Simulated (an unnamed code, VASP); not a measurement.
**Two plane-wave programs on CsCl**

```
Cs Cl
1.0
     0.00000    3.36960    3.22920
     3.36960    0.00000    3.22920
     3.36960    3.36960    0.00000
Cs Cl
1 1
Direct
  0.00000 0.00000 0.00000
  0.50000 0.50000 0.50000
```

Change from the starting cell: strain -0.040 along x and y, -0.080 along z, atoms carried along.

Alike in both runs: task single point; functional PBEsol; k mesh 6 × 6 × 6; occupations gaussian, width 0.05 eV; no spin polarisation.

|  | VASP | unnamed code |
| --- | --- | --- |
| version | VASP 6.6.1 | unnamed code |
| potentials or method | VASP PAW PBE potentials, release 64 (Cs_sv, Cl), cutoff 500 eV | scalar-relativistic, plane waves, PAW |
| valence electrons in the cell | 16 | 16 |

VASP gave:

| Quantity | Value |
| --- | --- |
| gap on the k mesh at the Fermi level (eV) | 4.87 |
| least direct gap on the mesh (eV) | 4.87 |
| pressure (GPa) | 2.4 |
| traceless stress, the component that is largest in VASP (GPa) | 1.68 |

**Question.** What did the unnamed code give for the same quantities?

**Answer.** gap on the k mesh at the Fermi level (eV): 4.88; least direct gap on the mesh (eV): 4.88; pressure (GPa): 2.4; traceless stress, the component that is largest in VASP (GPa): 1.64.

VASP's potentials were made for PBE, not for PBEsol. With one functional, cell and mesh, what is left measures potentials, basis and numerics.

Spin-orbit coupling is off throughout.
